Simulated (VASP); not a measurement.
La:

```
La
1.0
     3.77000    0.00000    0.00000
    -1.88500    3.26492    0.00000
     0.00000    0.00000   12.15900
La
4
Direct
  0.00000 0.00000 0.00000
  0.00000 0.00000 0.50000
  0.33333 0.66667 0.75000
  0.66667 0.33333 0.25000
```

| Quantity | Value |
| --- | --- |
| Program | VASP 6.6.1 |
| Task | relaxation of cell and atoms |
| Functional | PBEsol |
| Potentials or basis | VASP PAW PBE potentials, release 64 (La) |
| Cutoff | 600 eV |
| k mesh | 6 × 6 × 2 |
| Occupations | gaussian, width 0.1 eV |
| Spin | no spin polarisation |

At the start: pressure -2.1 GPa; volume 37.42 Å³/atom.

Q: How do energy, volume and symmetry change on relaxing?

A: Over 5 steps the energy falls by 20.8 meV/atom and the volume is 34.34 Å³/atom (-8.2 %); space group P6_3/mmc (No. 194, to 0.1 Å) before and after.

Step by step:
| step | energy change (eV) | largest force (eV/Å) | pressure (GPa) | volume (Å³) |
| --- | --- | --- | --- | --- |
| 1 | 0.0000 | 0.0000 | -2.11 | 149.66 |
| 2 | -0.0814 | 0.0000 | -0.32 | 139.22 |
| 3 | -0.0832 | 0.0000 | -0.02 | 137.59 |
| 4 | -0.0832 | 0.0000 | 0.03 | 137.36 |
| 5 | -0.0833 | 0.0000 | 0.02 | 137.35 |

Final structure:
```yaml
crystal:
  lattice:
    - [3.66777, 0.00000, 0.00000]
    - [-1.83388, 3.17638, 0.00000]
    - [0.00000, 0.00000, 11.78982]
  atoms:
    - { symbol: La, position: [0.00000, 0.00000, 0.00000] }
    - { symbol: La, position: [0.00000, 0.00000, 0.50000] }
    - { symbol: La, position: [0.33333, 0.66667, 0.75000] }
    - { symbol: La, position: [0.66667, 0.33333, 0.25000] }
```

Caveat: the PAW data sets were made with another functional, which shifts forces and pressure a little.

Timing: the PBEsol cell relaxation behind this (4 atoms in its input) took 5.8 min (wall time) on one MPI rank of AMD EPYC 7R13 (Zen 3). Command: `mpirun -np 1 vasp_std > vasp.out`. The host was shared with other jobs, which can slow a run.
